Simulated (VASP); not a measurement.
Write the native input for VASP 6.6.1 that does the following.

```
Task                   : single point
Functional             : PBEsol
Potentials or basis    : VASP PAW PBE potentials, release 64 (Ga_d, P, N)
Cutoff                 : 600 eV
k mesh                 : 6 × 6 × 6
Occupations            : gaussian, width 0.1 eV
Spin                   : no spin polarisation
Dipole correction      : no
Further INCAR settings : ALGO = Normal; EDIFF = 1e-06; NBANDS = 26
```

The structure of Ga2PN lies in POSCAR:

```
Ga2PN
1.0
    1.7557993200      1.0137112100      5.8182296546
   -1.7557993200      1.0137112100      5.8182296546
    0.0000000000     -2.0274224200      5.8182296546
Ga P N
2 1 1
Direct
    0.0107165287      0.0107165287      0.0107165287
    0.4873167410      0.4873167410      0.4873167410
    0.8764868623      0.8764868623      0.8764868623
    0.3754798680      0.3754798680      0.3754798680
```

These files were run (other wordings do the same):

INCAR

```
PREC = Accurate
ENCUT = 600
EDIFF = 1E-6
ISMEAR = 0
SIGMA = 0.1
LREAL = False
LASPH = True
NELM = 120
ALGO = Normal
ISIF = 2
LWAVE = False
LCHARG = False
GGA = PS
NBANDS = 26
GGA_COMPAT = False
```

KPOINTS

```
Automatic mesh
0
Gamma
  6 6 6
```

Potentials or basis: VASP PAW PBE potentials, release 64 (Ga_d, P, N).

Launch:

```sh
$ cat potpaw_PBE.64/Ga_d/POTCAR potpaw_PBE.64/P/POTCAR potpaw_PBE.64/N/POTCAR > POTCAR
$ mpirun -np 1 vasp_std > vasp.out
```

It gave:

```yaml
Pressure: 0.0 GPa
Largest_force: 0.026 eV/Å
Band_gap_on_the_k_mesh: zero (bands 18 and 19 overlap by 0.05 eV)
```

Caveat: semilocal functionals underestimate gaps, and a narrow one can read as zero; the PAW data sets were made with another functional, which shifts forces and pressure a little.

Run time: 3.4 min on 1 thread of Oxide Virtual Turin-like Processor, with other jobs on the host, peak memory 0.35 GiB.
